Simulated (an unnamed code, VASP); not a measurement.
# Two plane-wave programs on AlRu

```
Al Ru
1.0
     2.99160    0.00000    0.00000
     0.00000    2.99160    0.00000
     0.00000    0.00000    3.05143
Al Ru
1 1
Direct
  0.00000 0.00000 0.00000
  0.50000 0.50000 0.50000
```

Change from the starting cell: z stretched by +2 %, ions relaxed.

Alike in both runs: functional PBE; k mesh 16 × 16 × 16; occupations fermi-dirac, width 0.05 eV; no spin polarisation.

The unnamed code relaxed the structure, and its values are those at the end. VASP's run is a single point on that final structure, the one shown.

```csv
,VASP,unnamed code
version,VASP 6.6.1,unnamed code
potentials or method,"VASP PAW PBE potentials, release 64 (Al, Ru_pv)","plane-wave PAW, scalar-relativistic"
plane-wave cutoff (eV),520,420
valence electrons in the cell,17,19
```

The unnamed code gave:

```
pressure (GPa) : -1.4
```

Which values does VASP return?

Pressure (GPa): -1.5.

VASP's potentials hold 17 valence electrons a cell and the unnamed code's 19, so a difference there can come from the potentials and not from the codes. The unnamed code's warnings: stress scf threshold loose.

How long it took:

|  | unnamed code | VASP |
| --- | --- | --- |
| wall time | 7.6 s | not given |
| run on | 1 thread | 1 core |
| processor | Intel Xeon 6975P-C (Granite Rapids) | Intel Xeon Platinum 8488C (Sapphire Rapids) |
| launch command | `dft run input.yaml --threads 1 --pin off --max-ram 3072MiB --backend cpu --events-out ev --progress --plain --runs-dir out` | `mpirun -np 1 vasp_std > vasp.out` |

Each run was timed once on a host shared with other jobs, which can slow it. The unnamed code's time covers its whole relaxation. The unnamed code was a development build.
